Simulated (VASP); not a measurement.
Here is a VASP 6.6.1 calculation.

File INCAR:

```
SYSTEM = BP
ALGO = Normal ; DIPOL = 0.5 0.5 0.365
EDIFF = 1E-6 ; ENCUT = 420
GGA = PE ; GGA_COMPAT = .False.
IDIPOL = 3 ; ISIF = 2
ISMEAR = 0 ; IVDW = 12
LASPH = .True. ; LCHARG = .False.
LDIPOL = .True. ; LREAL = .False.
LWAVE = .False. ; NBANDS = 16
NELM = 120 ; NELMDL = -8
PREC = Accurate ; SIGMA = 0.05
```

KPOINTS

```
k-points
0
Gamma
  9 9 1
  0 0 0
```

The input POSCAR:

```
BP
1.0
    3.2059829824      0.0000000000      0.0000000000
   -1.6029914912      2.7764627069      0.0000000000
    0.0000000000      0.0000000000     17.5000000000
B P
2 2
Direct
    0.3333333333      0.6666666667      0.2571428571
    0.5555555556      0.4444444444      0.4731428571
    0.6666666667      0.3333333333      0.2571428571
    0.8888888889      0.1111111111      0.4731428571
```

Potentials or basis: VASP PAW PBE potentials, release 64 (B, P).

Run with:

```sh
$ cat potpaw_PBE.64/B/POTCAR potpaw_PBE.64/P/POTCAR > POTCAR
$ mpirun -np 1 vasp_std > vasp.out
```

Q: Predict the largest force.

A: 0.083 eV/Å.

Q: Predict the band gap on the k mesh.

A: 0.66 eV.

Q: Predict the dispersion energy per atom.

A: -0.172 eV.

Forces in eV/Å, atoms in the order of the input:
```
B    0.027 -0.016 -0.011
B   -0.028  0.016 -0.019
P   -0.059  0.034  0.047
P    0.060 -0.035 -0.017
```

Caveat: the cell differs from its parent crystal (layers slid over each other); semilocal functionals underestimate gaps, and a narrow one can read as zero.

Run time: the PBE+D3(BJ) single point behind this (4 atoms in its input) took 77 s on one MPI rank of Intel Xeon (Emerald Rapids). The host was shared with other jobs, which can slow a run.
